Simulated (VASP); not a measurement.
Write the native input for VASP 6.6.1 that does the following.

```yaml
Task: single point
Functional: PBE
Potentials_or_basis: VASP PAW PBE potentials, release 64 (B, Ru_pv)
Cutoff: 500 eV
k_mesh: 4 × 4 × 4
Occupations: gaussian, width 0.2 eV
Spin: no spin polarisation
Dipole_correction: no
Further_INCAR_settings: ALGO = Normal; EDIFF = 1e-06; NBANDS = 32
```

The structure of B2Ru3 lies in POSCAR:

```
B2Ru3
1.0
    4.6830202964      0.0000000000      0.0000000000
    0.0000000000      4.6830202964      0.0000000000
    0.0000000000      0.0000000000      4.0667117452
B Ru
2 3
Direct
    0.5000000000      0.0000000000      0.5000000000
    0.0000000000      0.5000000000      0.5000000000
    0.5000000000      0.0000000000      0.0000000000
    0.0000000000      0.5000000000      0.0000000000
    0.0000000000      0.0000000000      0.0000000000
```

The cell was generated, and may not be a known phase.

The input as run:

INCAR

```
SYSTEM = B2Ru3
ALGO     = Normal         ! electronic algorithm
EDIFF    = 1E-6           ! SCF threshold, eV
ENCUT    = 500            ! plane-wave cutoff, eV
GGA      = PE             ! functional
GGA_COMPAT= .False.      
ISIF     = 2              ! what is computed and relaxed
ISMEAR   = 0              ! smearing method
LASPH    = .True.         ! aspherical terms in the spheres
LCHARG   = .True.         ! write CHGCAR
LELF     = .True.         ! ELF
LREAL    = .False.        ! projectors in reciprocal space
LVHAR    = .True.       
LWAVE    = .False.        ! write WAVECAR
NBANDS   = 32             ! bands
NELM     = 120            ! most SCF steps
PREC     = Accurate       ! precision mode
SIGMA    = 0.2            ! smearing width, eV
```

KPOINTS

```
k-points
0
Gamma
  4 4 4
  0 0 0
```

Potentials or basis: VASP PAW PBE potentials, release 64 (B, Ru_pv).

Launch:

```bash
$ cat potpaw_PBE.64/B/POTCAR potpaw_PBE.64/Ru_pv/POTCAR > POTCAR
$ mpirun -np 1 vasp_std > vasp.out
```

It gave:

```
Pressure               : 0.6 GPa
Band gap on the k mesh : zero (bands 24 and 25 overlap by 1.97 eV)
```

Caveat: the k points lie up to 0.39 Å⁻¹ apart, too coarse for converged energies and pressures of a metal.

Run time: 32 s on 1 thread of Intel Xeon 8481C, on a shared host, peak memory 0.2 GiB.
